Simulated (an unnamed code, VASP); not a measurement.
# Li2O in VASP and in the unnamed code

Contents of INCAR:

```
  PREC = Accurate
  ENCUT = 750
  EDIFF = 1E-6
  ISMEAR = -1
  SIGMA = 0.05
  LREAL = F
  LASPH = T
  NELM = 120
  ALGO = Normal
  ISIF = 2
  LWAVE = F
  LCHARG = T
  GGA = B5
  ALDAX = 1.0
  AGGAX = 1.0
  AGGAC = 1.0
  ALDAC = 0.0
  LELF = T
  LVHAR = T
  NBANDS = 13
  GGA_COMPAT = F
```

KPOINTS

```
regular mesh
0
Gamma
  6 6 6
```

File POSCAR:

```
Li2O
1.0
    0.0000000000      2.3268543819      2.3268543819
    2.3268543819      0.0000000000      2.3268543819
    2.3268543819      2.3268543819      0.0000000000
O Li
1 2
Direct
    0.0000000000      0.0000000000      0.0000000000
    0.2500000000      0.2500000000      0.2500000000
    0.7500000000      0.7500000000      0.7500000000
```

File input.yaml:

```yaml
crystal:
  lattice:
    - [0.0, 2.3268543819, 2.3268543819]
    - [2.3268543819, 0.0, 2.3268543819]
    - [2.3268543819, 2.3268543819, 0.0]
  atoms:
    - { symbol: O, position: [0.0, 0.0, 0.0] }
    - { symbol: Li, position: [0.25, 0.25, 0.25] }
    - { symbol: Li, position: [0.75, 0.75, 0.75] }
hamiltonian:
  xc: blyp
  pseudopotentials: { kind: paw }
kpoints:
  mp_grid: { grid: [6, 6, 6] }
  band_path:
    path:
      - [[0.0, 0.0, 0.0], [0.5, 0.0, 0.5], [0.5, 0.25, 0.75], [0.375, 0.375, 0.75], [0.0, 0.0, 0.0], [0.5, 0.5, 0.5], [0.625, 0.25, 0.625], [0.5, 0.25, 0.75], [0.5, 0.5, 0.5], [0.375, 0.375, 0.75]]
      - [[0.625, 0.25, 0.625], [0.5, 0.0, 0.5]]
    npoints: 14
scf:
  occupations: { method: fermi_dirac, width: 0.05 }
  n_extra_bands: 7
output:
  forces: true
  stress: true
  eigenvalues: true
  fatbands: false
  write_density: true
  write_potential: true
  elf: true
  volumetric_format: npy
```

Alike in both runs: functional BLYP; k mesh 6 × 6 × 6; occupations fermi-dirac, width 0.05 eV; no spin polarisation.

|  | VASP | unnamed code |
| --- | --- | --- |
| version | VASP 6.6.1 | unnamed code |
| potentials or method | VASP PAW PBE potentials, release 64 (O, Li_sv) | unnamed-code PAW |
| plane-wave cutoff (eV) | 750 | 420 |
| valence electrons in the cell | 12 | 12 |
| task | single point | band structure |

VASP gave:

| Property | Result |
| --- | --- |
| gap on the k mesh at the Fermi level (eV) | 5.27 |
| least direct gap on the mesh (eV) | 5.45 |
| pressure (GPa) | -0.8 |

**Question.** What did the unnamed code give for the same quantities?

**Answer.** gap on the k mesh at the Fermi level (eV): 5.28; least direct gap on the mesh (eV): 5.44; pressure (GPa): -0.7.

VASP's potentials were made for PBE, not for BLYP. With one functional, cell and mesh, what is left measures potentials, basis and numerics.

Time and hardware:

- unnamed code: 0.57 s of wall time on 2 threads of an Intel Xeon 6975P-C (Granite Rapids), started by `dft run input.yaml --threads 2 --pin off --max-ram 5632MiB --backend cpu --events-out ev --progress --plain --runs-dir out`.

Each time is that of a single run on a shared host, so it is rough. A time includes anything else that the run computed. The unnamed code was a development build. These times show the scale of the cost.
